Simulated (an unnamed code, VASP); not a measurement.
Two plane-wave programs on TePb

```
CELL_PARAMETERS angstrom
0.00000 3.26791 3.28425
3.26791 0.00000 3.28425
3.26791 3.26791 0.00000
ATOMIC_POSITIONS crystal
Te 0.50000 0.50000 0.50000
Pb 0.00000 0.00000 0.00000
```

Change from the starting cell: z stretched by +0.5 %, x and y held.

Alike in both runs: task single point; functional r2SCAN; k mesh 6 × 6 × 6; no spin polarisation.

```csv
,VASP,unnamed code
version,VASP 6.6.1,unnamed code
potentials or method,"VASP PAW PBE potentials, release 64 (Te, Pb_d)","PAW with the unnamed code's default frozen-core files, scalar-relativistic"
plane-wave cutoff (eV),550,500
occupations,"gaussian, width 0.01 eV",fixed
valence electrons in the cell,20,30
```

```tsv
	VASP	unnamed code	unnamed code less VASP
gap on the k mesh at the Fermi level (eV)	1.10	1.10	-0.004
pressure (GPa)	-0.2	-0.2	0.00
traceless stress, the component that is largest in VASP (GPa)	-0.35	-0.35	+0.001
```

VASP's potentials were made for PBE, not for r2SCAN. VASP's potentials hold 20 valence electrons a cell and the unnamed code's 30, so a difference there can come from the potentials and not from the codes.

Spin-orbit coupling is off throughout.

How long it took:

- unnamed code: 11 s of wall time on 1 thread of an Arm Neoverse V1, started by `dft run input.yaml --threads 1 --pin off --max-ram 3072MiB --backend cpu --events-out ev --progress --plain --runs-dir out`.

Each time is that of a single run on a shared host, so it is rough. A time includes anything else that the run computed. The unnamed code was a development build.
